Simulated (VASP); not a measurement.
Input of a VASP 6.6.1 run:

Contents of POSCAR:

```
H2CO
1.0
    7.1530900000      0.0000000000      0.0000000000
    0.0000000000      7.1530900000      0.0000000000
    0.0000000000      0.0000000000      7.1530900000
O C H
6 6 12
Direct
    0.4461148958      0.3028760997      1.0507486974
    0.2137537763      0.3995615881      0.4637995607
    0.7937129269      0.5264018767      0.3219727419
    0.2368486906      0.8688133380      0.5755694392
    0.9111446941      0.9951922875      0.0887169042
   -0.2041914753      0.1937763959      0.6598407122
    0.4688043908      0.2386521070      0.8909855741
    0.1489985447      0.3486465290      0.3243493371
    0.6824742873      0.3856654956      0.3165345326
    0.3599703065      0.7699329940      0.6100580309
    0.8235182278      0.8545397863      0.0738981335
   -0.0594847821      0.2349753743      0.7325365681
    0.4082291709      0.3093628068      0.7664659609
    0.5448554401      0.1189136443      0.8537848678
    0.1927418780      0.4300239477      0.2038839159
    0.0470006668      0.2104964428      0.3137525181
    0.5220680853      0.4054331764      0.3313672832
    0.7605244726      0.2469002906      0.3122426811
    0.5211593871      0.7847797246      0.5655457991
    0.3259430540      0.6392621930      0.7140131048
    0.8789348380      0.7192276345     -0.0145950911
    0.6794546133      0.8313190523      0.1065693288
   -0.0384449238      0.3364839531      0.8725599706
    0.0890524235      0.1845635942      0.6914074896
```

File INCAR.step1:

```
PREC     = Accurate       # precision mode
ENCUT    = 580            # plane-wave cutoff, eV
ISMEAR   = -1             # smearing method
SIGMA    = 0.05           # smearing width, eV
LREAL    = F              # projectors in reciprocal space
LASPH    = T              # aspherical terms in the spheres
NELM     = 120            # most SCF steps
NBANDS   = 54             # bands
GGA      = PE             # functional
ALGO     = Normal         # electronic algorithm
EDIFF    = 1E-5           # SCF threshold, eV
LWAVE    = T              # write WAVECAR
LCHARG   = F              # write CHGCAR
GGA_COMPAT= F
```

The input INCAR.step2:

```
PREC     = Accurate       # precision mode
ENCUT    = 580            # plane-wave cutoff, eV
EDIFF    = 1E-6           # SCF threshold, eV
ISMEAR   = -1             # smearing method
SIGMA    = 0.05           # smearing width, eV
LREAL    = F              # projectors in reciprocal space
LASPH    = T              # aspherical terms in the spheres
NELM     = 120            # most SCF steps
ALGO     = Normal         # electronic algorithm
ISIF     = 2              # what is computed and relaxed
LWAVE    = F              # write WAVECAR
LCHARG   = F              # write CHGCAR
METAGGA  = R2SCAN         # meta-GGA
LMIXTAU  = T            
NBANDS   = 54             # bands
ISTART   = 1            
GGA_COMPAT= F
```

KPOINTS

```
regular mesh
0
Gamma
  1 1 1
```

Potentials or basis: VASP PAW PBE potentials, release 64 (O, C, H).

The run is started by

```bash
$ cat potpaw_PBE.64/O/POTCAR potpaw_PBE.64/C/POTCAR potpaw_PBE.64/H/POTCAR > POTCAR
$ cp INCAR.step1 INCAR
$ mpirun -np 1 vasp_gam > vasp.out
$ cp INCAR.step2 INCAR
$ mpirun -np 1 vasp_gam > vasp.out
```

**Question.** Predict the largest force.

**Answer.** 6.639 eV/Å.

**Question.** What does it give for the pressure?

**Answer.** -1.3 GPa.

Forces on the atoms (eV/Å):
```
O    0.469 -1.169 -2.213
O    2.136  1.188  5.209
O   -2.740 -2.818 -0.369
O   -2.880  3.238 -1.545
O    0.565  1.020  0.521
O   -0.442 -0.010 -0.188
C   -1.518  2.552  1.319
C   -3.086 -2.725 -3.895
C    2.406  2.717  0.909
C    3.920 -4.597  2.751
C    0.785 -3.173 -2.860
C    3.117  1.065  2.441
H   -0.053  0.061  0.287
H    1.035 -1.645  0.230
H   -0.652 -0.340 -1.262
H    1.472  2.069 -0.064
H    1.923 -0.398 -0.018
H   -1.447  0.606 -0.213
H   -1.936 -0.015  0.205
H    0.922  1.436 -1.354
H   -0.239  1.773  1.350
H   -1.105  0.316  0.967
H   -0.947 -1.247 -2.025
H   -1.705  0.096 -0.181
```

Caveat: the k points lie up to 0.88 Å⁻¹ apart, too coarse for converged energies, forces and pressures; the PAW data sets were made with another functional, which shifts forces and pressure a little.

The r2SCAN single point behind this (24 atoms in its input) needed 2.9 min (wall time) on one MPI rank of Intel Xeon 8481C. The host was shared with other jobs, which can slow a run.
